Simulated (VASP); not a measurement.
# SiO2 (P3_221) in VASP: single point with PBE

Aim: the single point of SiO2 with PBE.

Program: VASP 6.6.1. These are calculated values, not measurements. Logs are shortened: lines on timing, memory, paths and dates and some standing lists are left out, and cuts for length are marked.

## 1. The cell of the first run

The structure is trigonal, space group P3_221 (No. 154). The conventional cell has a = 5.018 Å, b = 5.018 Å, c = 5.510 Å, α = 90.00°, β = 90.00°, γ = 120.00°. Si (site symmetry 2) has 4 O at 1.63 Å within 2.2 Å. Within 2.2 Å of O (site symmetry 1) lie 2 Si at 1.63 Å.

## 2. Single point, PBE

POSCAR

```
SiO2
1.0
    5.0184321845      0.0000000000      0.0000000000
   -2.5092160922      4.3460897589      0.0000000000
    0.0000000000      0.0000000000      5.5095000401
Si O
3 6
Direct
    0.0000000000      0.4764209224      0.3333333333
    0.5235790776      0.5235790776      0.0000000000
    0.4764209224      0.0000000000      0.6666666667
    0.1583703054      0.7439649976      0.5389839560
    0.5855946922      0.8416296946      0.8723172893
    0.2560350024      0.4144053078      0.2056506227
    0.4144053078      0.2560350024      0.7943493773
    0.8416296946      0.5855946922      0.1276827107
    0.7439649976      0.1583703054      0.4610160440
```

INCAR.step1

```
ALGO = Normal
EDIFF = 1E-6
ENCUT = 520
GGA = PE
GGA_COMPAT = F
ISIF = 2
ISMEAR = 0
LASPH = T
LCHARG = T
LORBIT = 11
LREAL = F
LWAVE = F
NBANDS = 34
NEDOS = 2001
NELM = 120
PREC = Accurate
SIGMA = 0.02
```

KPOINTS.step1

```
k-points
0
Gamma
  6 6 4
```

INCAR.step2

```
ALGO = Normal
EDIFF = 1E-6
ENCUT = 520
GGA = PE
GGA_COMPAT = F
ICHARG = 11
ISIF = 2
ISMEAR = -5
LASPH = T
LCHARG = F
LORBIT = 10
LREAL = F
LWAVE = F
NEDOS = 2001
NELM = 120
PREC = Accurate
SIGMA = 0.02
```

KPOINTS.step2

```
k-points
0
Gamma
  9 9 6
```

Potentials or basis: VASP PAW PBE potentials, release 64 (Si, O).

Run with:

```sh
> cat potpaw_PBE.64/Si/POTCAR potpaw_PBE.64/O/POTCAR > POTCAR
> cp INCAR.step1 INCAR
> cp KPOINTS.step1 KPOINTS
> mpirun -np 1 vasp_std > vasp.out
> cp INCAR.step2 INCAR
> cp KPOINTS.step2 KPOINTS
> mpirun -np 1 vasp_std > vasp.out
```

OUTCAR:

```text
EDIFF = 1E-6
   ENCUT = 520
   GGA = PE
   ICHARG = 11
   ISIF = 2
   ISMEAR = -5
   LASPH = T
   LORBIT = 10
   LREAL = F
   NELM = 120
   PREC = Accurate

 ion  position               nearest neighbor table
   1  0.000  0.476  0.333-   6 1.63   9 1.63   8 1.63   4 1.63   2 3.12   2 3.12   3 3.12   3 3.12

   2  0.524  0.524  0.000-   5 1.63   8 1.63   7 1.63   6 1.63   3 3.12   3 3.12   1 3.12   1 3.12

   3  0.476  0.000  0.667-   7 1.63   4 1.63   5 1.63   9 1.63   2 3.12   2 3.12   1 3.12   1 3.12

   4  0.158  0.744  0.539-   3 1.63   1 1.63
   5  0.586  0.842  0.872-   2 1.63   3 1.63
   6  0.256  0.414  0.206-   1 1.63   2 1.63
   7  0.414  0.256  0.794-   3 1.63   2 1.63
   8  0.842  0.586  0.128-   2 1.63   1 1.63
   9  0.744  0.158  0.461-   1 1.63   3 1.63

  LATTYP: Found a hexagonal cell.
 ALAT       =     5.0184321845
 C/A-ratio  =     1.0978528428

  Lattice vectors:

 A1 = (   5.0184321845,   0.0000000000,   0.0000000000)
 A2 = (  -2.5092160922,   4.3460897589,   0.0000000000)
 A3 = (   0.0000000000,   0.0000000000,   5.5095000401)

Analysis of symmetry for initial positions (statically):
=====================================================================
 Subroutine PRICEL returns:
 Original cell was already a primitive cell.

 Routine SETGRP: Setting up the symmetry group for a
 hexagonal supercell.

 Subroutine GETGRP returns: Found  6 space group operations
 (whereof  2 operations were pure point group operations)
 out of a pool of 24 trial point group operations.

The static configuration has the point symmetry C_2 .
 The point group associated with its full space group is D_3 .

Analysis of symmetry for dynamics (positions and initial velocities):
=====================================================================
 Subroutine PRICEL returns:
 Original cell was already a primitive cell.

 Routine SETGRP: Setting up the symmetry group for a
 hexagonal supercell.

 Subroutine GETGRP returns: Found  6 space group operations
 (whereof  2 operations were pure point group operations)
 out of a pool of 24 trial point group operations.

The dynamic configuration has the point symmetry C_2 .
 The point group associated with its full space group is D_3 .

 Subroutine INISYM returns: Found  6 space group operations
 (whereof  2 operations are pure point group operations),
 and found     1 'primitive' translations

----------------------------------------------------------------------------------------

                                     Primitive cell

  volume of cell :     120.1653

  direct lattice vectors                    reciprocal lattice vectors
     5.018432184  0.000000000  0.000000000     0.199265421  0.115045944  0.000000000
    -2.509216092  4.346089759  0.000000000     0.000000000  0.230091888  0.000000000
     0.000000000  0.000000000  5.509500040     0.000000000  0.000000000  0.181504672

  length of vectors
     5.018432184  5.018432184  5.509500040     0.230091888  0.230091888  0.181504672

  position of ions in fractional coordinates (direct lattice)
     0.000000000  0.476420922  0.333333333
     0.523579078  0.523579078  0.000000000
     0.476420922  0.000000000  0.666666667
     0.158370305  0.743964998  0.538983956
     0.585594692  0.841629695  0.872317289
     0.256035002  0.414405308  0.205650623
     0.414405308  0.256035002  0.794349377
     0.841629695  0.585594692  0.127682711
     0.743964998  0.158370305  0.461016044

  ion indices of the primitive-cell ions
   primitive index   ion index
                 1           1
                 2           2
                 3           3
                 4           4
                 5           5
                 6           6
                 7           7
                 8           8
                 9           9

----------------------------------------------------------------------------------------

 KPOINTS: k-points

Automatic generation of k-mesh.
 Grid dimensions read from file:
 generate k-points for:    9    9    6

 Generating k-lattice:

  Cartesian coordinates                     Fractional coordinates (reciprocal lattice)
     0.022140602  0.012782883  0.000000000     0.111111111  0.000000000  0.000000000
     0.000000000  0.025565765  0.000000000     0.000000000  0.111111111  0.000000000
     0.000000000  0.000000000  0.030250779     0.000000000  0.000000000  0.166666667

  Length of vectors
     0.025565765  0.025565765  0.030250779

  Shift w.r.t. Gamma in fractional coordinates (k-lattice)
     0.000000000  0.000000000  0.000000000

 TETIRR: Found    674 inequivalent tetrahedra from     2916

 Subroutine IBZKPT returns following result:
 ===========================================

 Found     62 irreducible k-points:

 Following reciprocal coordinates:
            Coordinates               Weight
  0.000000  0.000000  0.000000      1.000000
  0.111111 -0.000000  0.000000      6.000000
  0.222222 -0.000000  0.000000      6.000000
  0.333333 -0.000000  0.000000      6.000000
  0.444444 -0.000000  0.000000      6.000000
  0.111111  0.111111  0.000000      6.000000
[... 16 lines left out ...]
  0.222222  0.111111  0.166667     12.000000
 -0.111111  0.333333  0.166667     12.000000
 [... further k-points ...]
   k-points           NKPTS =     62   k-points in BZ     NKDIM =     62   number of bands    NBANDS=     29
   number of dos      NEDOS =   2001   number of ions     NIONS =      9
   total plane-waves  NPLWV =  67200
   dimension x,y,z NGX =    40 NGY =   40 NGZ =   42
   dimension x,y,z NGXF=    80 NGYF=   80 NGZF=   84
   ions per type =               3   6
   NGX,Y,Z   is equivalent  to a cutoff of  13.25, 13.25, 12.67 a.u.
   NGXF,Y,Z  is equivalent  to a cutoff of  26.50, 26.50, 25.35 a.u.
 SYSTEM =  unknown system
   PREC   = accura    normal or accurate (medium, high low for compatibility)
   ISTART =      0    job   : 0-new  1-cont  2-samecut
   ICHARG =     11    charge: 1-file 2-atom 10-const
   ISPIN  =      1    spin polarized calculation?
   LNONCOLLINEAR =      F non collinear calculations
   LSORBIT =      F    spin-orbit coupling
   LASPH  =      T    aspherical Exc in radial PAW
   ENCUT  =  520.0 eV  38.22 Ry    6.18 a.u.   9.33  9.33 10.24*2*pi/ulx,y,z
   NELM   =    120;   NELMIN=  2; NELMDL=  0     # of ELM steps
   EDIFF  = 0.1E-05   stopping-criterion for ELM
   LREAL  =      F    real-space projection
   EDIFFG = 0.1E-04   stopping-criterion for IOM
   NSW    =      0    number of steps for IOM
   IBRION =     -1    ionic relax: 0-MD 1-quasi-New 2-CG
   NFREE  =      0    steps in history (QN), initial steepest desc. (CG)
   ISIF   =      2    stress and relaxation
   ISYM   =      2    0-nonsym 1-usesym 2-fastsym
   POTIM  = 0.5000    time-step for ionic-motion
   TEBEG  =    0.0;   TEEND  =   0.0 temperature during run
   PSTRESS=    0.0 pullay stress
   NELECT =      48.0000    total number of electrons
   NUPDOWN=      -1.0000    fix difference up-down
   EMIN   =  10.00;   EMAX   =-10.00  energy-range for DOS
   EFERMI =   0.00;   METHOD = LEGACY
   ISMEAR =    -5;   SIGMA  =   0.02  broadening in eV -4-tet -1-fermi 0-gaus
   EFERMI_NEDOS =   21; number of points for ismear=-14 and -15
   IALGO  =     38    algorithm
   IMIX   =      4    mixing-type and parameters
     AMIX     =   0.40;   BMIX     =  1.00
     AMIX_MAG =   1.60;   BMIX_MAG =  1.00
  volume/ion in A,a.u.               =      13.35        90.10
  Fermi-wavevector in a.u.,A,eV,Ry     =   1.205671  2.278388 19.778018  1.453643
  Thomas-Fermi vector in A             =   2.341361
   LORBIT       =     10    0 simple, 1 ext, 2 COOP (PROOUT), +10 PAW based schemes
   GGA     = PE    functional components
   LHFCALC =     F    Hartree Fock is set to
   AEXX    =    0.0000 exact exchange contribution
   IVDW    =     0    specifies the selected vdW correction
   LEPSILON=     F    determine dielectric tensor
   LRPA    =     F    only Hartree local field effects (RPA)
 non-spin polarized calculation
 Fermi weights with tetrahedron method with Bloechl corrections
  energy-cutoff  :      520.00
  volume of cell :      120.17
 maximum number of plane-waves:      3284
 NGX is ok and might be reduce to    40

 number of electron      47.9999993 magnetization

 Free energy of the ion-electron system (eV)
  ---------------------------------------------------
  ext. energy  EPLUGINS =         0.00000000
  ---------------------------------------------------
  free energy    TOTEN  =       -71.14517148 eV

  energy without entropy =      -71.14517148  energy(sigma->0) =      -71.14517148

 E-fermi :   0.6419     XC(G=0):  -8.9031

 val. band max:        0.6393688623   @ k =   0.3333   0.3333   0.0000
 cond. band min:       6.3231295628   @ k =   0.0000   0.0000   0.0000
 fundamental gap:      5.6837607006
 Fermi energy:         0.6418974604

 k-point     1 :       0.0000    0.0000    0.0000
  band No.  band energies     occupation
      1     -18.6053      2.00000
      2     -17.1651      2.00000
      3     -17.1651      2.00000
      4     -16.5660      2.00000
      5     -16.5300      2.00000
      6     -16.5300      2.00000
[... 21 lines left out ...]
     28       9.9839      0.00000
     29       9.9840      0.00000

 k-point     2 :       0.1111   -0.0000    0.0000
  band No.  band energies     occupation
      1     -18.5713      2.00000
      2     -17.2064      2.00000
      3     -17.1611      2.00000
      4     -16.5723      2.00000
      5     -16.5363      2.00000
      6     -16.5323      2.00000
[... 21 lines left out ...]
     28      10.0579      0.00000
     29      10.0854      0.00000

 k-point     3 :       0.2222   -0.0000    0.0000
  band No.  band energies     occupation
      1     -18.4734      2.00000
      2     -17.3267      2.00000
      3     -17.1506      2.00000
      4     -16.5847      2.00000
      5     -16.5501      2.00000
      6     -16.5397      2.00000
[... 21 lines left out ...]
     28      10.1976      0.00000
     29      10.3054      0.00000

 k-point     4 :       0.3333   -0.0000    0.0000
  band No.  band energies     occupation
      1     -18.3270      2.00000
      2     -17.5035      2.00000
      3     -17.1382      2.00000
      4     -16.5937      2.00000
      5     -16.5631      2.00000
      6     -16.5501      2.00000
[... 21 lines left out ...]
     28      10.2993      0.00000
     29      10.5792      0.00000

 k-point     5 :       0.4444   -0.0000    0.0000
  band No.  band energies     occupation
      1     -18.1804      2.00000
      2     -17.6719      2.00000
      3     -17.1297      2.00000
      4     -16.5973      2.00000
      5     -16.5703      2.00000
      6     -16.5580      2.00000
[... 21 lines left out ...]
     28      10.2052      0.00000
     29      10.7620      0.00000
[... 510 lines left out ...]
     28      10.3401      0.00000
     29      10.7620      0.00000

 k-point    22 :       0.1111    0.1111    0.1667
  band No.  band energies     occupation
      1     -18.4587      2.00000
      2     -17.5302      2.00000
      3     -16.9539      2.00000
      4     -16.5762      2.00000
      5     -16.5521      2.00000
      6     -16.5346      2.00000
[... 21 lines left out ...]
     28       9.9632      0.00000
     29      10.4203      0.00000

 k-point    23 :       0.2222    0.1111    0.1667
  band No.  band energies     occupation
      1     -18.3417      2.00000
      2     -17.5695      2.00000
      3     -17.0510      2.00000
      4     -16.5870      2.00000
      5     -16.5671      2.00000
      6     -16.5424      2.00000
[... 21 lines left out ...]
     28      10.2482      0.00000
     29      10.5221      0.00000

 k-point    24 :      -0.1111    0.3333    0.1667
  band No.  band energies     occupation
      1     -18.3425      2.00000
      2     -17.5636      2.00000
      3     -17.0611      2.00000
      4     -16.5838      2.00000
      5     -16.5629      2.00000
      6     -16.5446      2.00000
[... 21 lines left out ...]
     28      10.1536      0.00000
     29      10.5421      0.00000

 [... further k-points ...]
[... 5 lines left out ...]
  --------------------------------------------------------------------------------------
  -------------------------------------------------------------------------------------
  Total        0.1031269      0.1031269      0.1074101      0.0000000     -0.0000000     -0.0000000
  in kB        1.3750027      1.3750027      1.4321111      0.0000000     -0.0000000     -0.0000000
  external PRESSURE =       1.3940388 kB  Pullay stress =       0.0000000 kB

 VOLUME and BASIS-vectors are now :
 -----------------------------------------------------------------------------
  energy-cutoff  :      520.00
  volume of cell :      120.17
      direct lattice vectors                 reciprocal lattice vectors
     5.018432184  0.000000000  0.000000000     0.199265421  0.115045944  0.000000000
    -2.509216092  4.346089759  0.000000000     0.000000000  0.230091888  0.000000000
     0.000000000  0.000000000  5.509500040     0.000000000  0.000000000  0.181504672

 POSITION                                       TOTAL-FORCE (eV/Angst)
 -----------------------------------------------------------------------------------
     -1.19544      2.07057      1.83650         0.007898     -0.013680      0.000000
      1.31377      2.27552      0.00000         0.007898      0.013680      0.000000
      2.39089      0.00000      3.67300        -0.015796     -0.000000      0.000000
     -1.07200      3.23334      2.96953         0.008940     -0.003082     -0.002643
      0.82694      3.65780      4.80603        -0.007139     -0.006201     -0.002643
      0.24506      1.80104      1.13303        -0.001800      0.009283     -0.002643
      1.43722      1.11275      4.37647         0.008940      0.003082      0.002643
      2.75428      2.54505      0.70347        -0.001800     -0.009283      0.002643
      3.33615      0.68829      2.53997        -0.007139      0.006201      0.002643
 -----------------------------------------------------------------------------------
    total drift:                               -0.000055     -0.000096     -0.000000

  FREE ENERGIE OF THE ION-ELECTRON SYSTEM (eV)
  ---------------------------------------------------
  free  energy   TOTEN  =       -71.1451714774 eV

  energy  without entropy=      -71.1451714774  energy(sigma->0) =      -71.14517148

 total charge

# of ion       s       p       d       tot
------------------------------------------
    1        0.636   0.976   0.000   1.613
    2        0.636   0.976   0.000   1.613
    3        0.636   0.976   0.000   1.613
    4        1.547   3.688   0.000   5.235
    5        1.547   3.688   0.000   5.235
    6        1.547   3.688   0.000   5.235
    7        1.547   3.688   0.000   5.235
    8        1.547   3.688   0.000   5.235
    9        1.547   3.688   0.000   5.235
--------------------------------------------------
tot         11.192  25.057   0.000  36.249
```

Wall time 5.8 min (1 thread of Intel Xeon 8259CL, shared host); peak memory 0.32 GiB.

Results:

```yaml
Valence_electrons_inside_the_program's_atomic_spheres: Si 1.61; O 5.24
```
